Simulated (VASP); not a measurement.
Runs of VASP 6.6.1 on Mg. The structure is that of space group P6_3/mmc (No. 194), or close to it. The cells are those of the table. 

| task | cell | cutoff (eV) | gap on the mesh (eV) | pressure (GPa) |
| --- | --- | --- | --- | --- |
| single point | a = 3.209, b = 3.209, c = 5.158 Å, angles 90.0, 90.0, 120.0°, 2 atoms | 600 | none | -0.8 |
| electric field gradients | a = 3.209, b = 3.209, c = 5.367 Å, angles 90.0, 90.0, 120.0°, 2 atoms | 520 | none | (a) |
| electric field gradients | a = 3.209, b = 3.209, c = 5.262 Å, angles 90.0, 90.0, 120.0°, 2 atoms | 520 | none | -1.5 |
| electric field gradients | a = 3.113, b = 3.113, c = 5.210 Å, angles 90.0, 90.0, 120.0°, 2 atoms | 520 | none | 1.2 |
| electric field gradients | a = 3.273, b = 3.273, c = 5.210 Å, angles 90.0, 90.0, 120.0°, 2 atoms | 520 | none | -2.4 |
| electric field gradients | a = 3.209, b = 3.209, c = 5.158 Å, angles 90.0, 90.0, 120.0°, 2 atoms | 520 | none | -0.8 |
| single point | a = 3.113, b = 3.113, c = 5.210 Å, angles 90.0, 90.0, 120.0°, 2 atoms | 600 | none | 1.2 |

Alike in all rows: level PBEsol; potentials or basis VASP PAW PBE potentials, release 64 (Mg); no spin polarisation; k mesh 12 × 12 × 7; smearing fermi-dirac 0.08 eV.

Estimate the missing entries.

(a) -2.0.

Caveats: the PAW data sets were made with another functional, which shifts forces and pressure a little.

A gap of «none» marks levels without a gap at the run's occupations.

Timing: 7 timed runs behind this (inputs of 2 atoms) took 11 to 50 s of wall time each (median 23 s), on one MPI rank of Intel Xeon 8259CL or Intel Xeon 8481C. Launch command: `mpirun -np 1 vasp_std > vasp.out`. The hosts were shared, so the times are rough.
